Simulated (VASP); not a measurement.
Write the native input for VASP 6.6.1 that does the following.

* Task: single point
* Functional: PBE
* Potentials or basis: VASP PAW PBE potentials, release 64 (O, Li_sv)
* Cutoff: 750 eV
* k mesh: 3 × 3 × 3
* Occupations: gaussian, width 0.01 eV
* Spin: no spin polarisation
* Dipole correction: no
* Further INCAR settings: ALGO = Normal; EDIFF = 1e-06; NBANDS = 13

The structure of Li2O lies in POSCAR:

```
Li2O
1.0
    0.0000000000      2.1836443700      2.1836443700
    2.1836443700      0.0000000000      2.1836443700
    2.1836443700      2.1836443700      0.0000000000
O Li
1 2
Direct
    0.0000000000      0.0000000000      0.0000000000
    0.2500000000      0.2500000000      0.2500000000
    0.7500000000      0.7500000000      0.7500000000
```

The input as run:

INCAR

```
SYSTEM = Li2O
PREC = Accurate
ENCUT = 750
EDIFF = 1E-6
ISMEAR = 0
SIGMA = 0.01
LREAL = .False.
LASPH = .True.
NELM = 120
ALGO = Normal
ISIF = 2
LWAVE = .False.
LCHARG = .False.
GGA = PE
NBANDS = 13
GGA_COMPAT = .False.
```

KPOINTS

```
regular mesh
0
Gamma
  3 3 3
  0 0 0
```

Potentials or basis: VASP PAW PBE potentials, release 64 (O, Li_sv).

Run with:

```bash
$ cat potpaw_PBE.64/O/POTCAR potpaw_PBE.64/Li_sv/POTCAR > POTCAR
$ mpirun -np 1 vasp_std > vasp.out
```

Results of the run:

```yaml
Pressure: 19.4 GPa
Band_gap_on_the_k_mesh: 6.28 eV, indirect (least direct gap 6.59 eV)
```

Caveat: the k points lie up to 0.83 Å⁻¹ apart.

Wall time 2.3 s on 1 thread of Intel(R) Xeon(R) 6975P-C (Granite Rapids), with other jobs on the host, peak memory 0.14 GiB.
